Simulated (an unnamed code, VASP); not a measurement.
# Two plane-wave programs on La3O2

```
La O
1.0
     4.77645    0.00000    0.00000
    -2.38822    4.13652    0.00000
     0.00000    0.00000    7.49513
La O
3 2
Direct
  0.33333 0.66667 0.14544
  0.00000 0.00000 0.50000
  0.66667 0.33333 0.85456
  0.66667 0.33333 0.25187
  0.33333 0.66667 0.74813
```

Change from the starting cell: species swapped into the Pm2O3 type (P-3m1, No. 164).

Alike in both runs: task relaxation of cell and atoms; functional PBE; k mesh 6 × 6 × 2; occupations gaussian, width 0.1 eV; no spin polarisation.

|  | VASP | unnamed code |
| --- | --- | --- |
| version | VASP 6.6.1 | unnamed code |
| potentials or method | VASP PAW PBE potentials, release 64 (La, O), cutoff 600 eV | scalar-relativistic, plane waves, PAW |
| valence electrons in the cell | 45 | 45 |

|  | VASP | unnamed code | unnamed code less VASP |
| --- | --- | --- | --- |
| gap on the k mesh at the Fermi level, each at its own relaxed structure (eV) | none | none | - |
| relaxed volume (Å³/atom) | 22.17 | 22.25 | +0.078 |
| relaxed cell length with the largest relative difference (Å) | 9.388 | 9.455 | +0.0675 |

A gap of «none» marks a metal or a gap that the smearing closes.

The k mesh is coarse, so the values compare programs but aren't converged. Neither program's run includes spin-orbit coupling. Noted on VASP's run: the volume moved by over 15 %.

How long it took:

|  | VASP | unnamed code |
| --- | --- | --- |
| wall time | not given | 196 s |
| run on | 1 core | 1 thread |
| processor | Intel Xeon 6975P-C (Granite Rapids) | Intel Xeon at 2.5 GHz (Skylake/Cascade Lake) |
| launch command | `mpirun -np 1 vasp_std > vasp.out` | `dft run input.yaml --threads 1 --pin off --max-ram 2560MiB --backend cpu --events-out ev --progress --plain --runs-dir out` |

Each run was timed once on a shared host, so it is rough. The unnamed code's time covers its whole relaxation, of 17 steps. The unnamed code was a development build.
